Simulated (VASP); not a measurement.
Pt: relaxation of shape and atoms at fixed volume with PBE

Crystal: Pt.

```xyz
2
Lattice="2.3277 0.0000 0.0000 -1.1638 2.0158 0.0000 0.0000 0.0000 4.0306" Properties=species:S:1:pos:R:3 pbc="T T T"
Pt    0.0000    1.3439    1.0077
Pt    1.1638    0.6719    3.0230
```

This isn't the form of Pt at room conditions, which is fcc.

```json
{
 "Program": "VASP 6.6.1",
 "Task": "relaxation of shape and atoms at fixed volume",
 "Functional": "PBE",
 "Potentials or basis": "VASP PAW PBE potentials, release 64 (Pt)",
 "Cutoff": "600 eV",
 "k mesh": "15 × 15 × 8",
 "Occupations": "fermi-dirac, width 0.05 eV",
 "Spin": "no spin polarisation",
 "Dipole correction": "no",
 "Further INCAR settings": "ALGO = Normal; EDIFF = 1e-07; IBRION = 2; EDIFFG = -0.005; NSW = 50; ISIF = 4"
}
```

```
Energy gained by relaxing : 30.4 meV/atom
Ionic steps               : 17
Pressure after relaxing   : 470.2 GPa
Band gap on the k mesh    : zero (bands 10 and 11 overlap by 2.89 eV)
```

The path:
```csv
step,energy change (eV),largest force (eV/Å),pressure (GPa),volume (Å³)
1,0.0000,0.0000,472.13,18.91
2,0.5718,0.0000,481.78,18.91
3,-0.0606,0.0000,470.21,18.91
4,-0.0608,0.0000,470.25,18.91
5,-0.0608,0.0000,470.26,18.91
6,-0.0608,0.0000,470.26,18.91
7,-0.0608,0.0000,470.26,18.91
8,-0.0608,0.0000,470.26,18.91
9,-0.0608,0.0000,470.26,18.91
10,-0.0608,0.0000,470.26,18.91
11,-0.0608,0.0000,470.26,18.91
12,-0.0608,0.0000,470.25,18.91
13,-0.0608,0.0000,470.25,18.91
14,-0.0608,0.0000,470.25,18.91
15,-0.0608,0.0000,470.25,18.91
16,-0.0608,0.0000,470.25,18.91
17,-0.0608,0.0000,470.25,18.91
```

Final structure:
```
CELL_PARAMETERS angstrom
2.35131 0.00000 0.00000
-1.17565 2.03629 0.00000
0.00000 0.00000 3.95009
ATOMIC_POSITIONS crystal
Pt 0.33333 0.66667 0.25000
Pt 0.66667 0.33333 0.75000
```

Levels at points of the mesh, in eV from the Fermi level:
| k point | band 7 | band 8 | band 9 | band 10 | band 11 | band 12 | band 13 | band 14 |
| --- | --- | --- | --- | --- | --- | --- | --- | --- |
| (0.00, 0.00, 0.00) | -6.72 | -4.69 | -4.69 | -2.56 | -0.69 | -0.69 | 9.67 | 12.20 |
| (0.00, 0.00, 0.50) | -7.77 | -7.77 | -1.86 | -1.86 | -1.86 | -1.86 | 11.90 | 11.90 |

Run time: 3.6 min on 1 thread of Intel(R) Xeon(R) 6975P-C (Granite Rapids) (shared host), peak memory 0.17 GiB.

Caveat: spin-orbit coupling is left out, which moves the levels of the heavy elements.
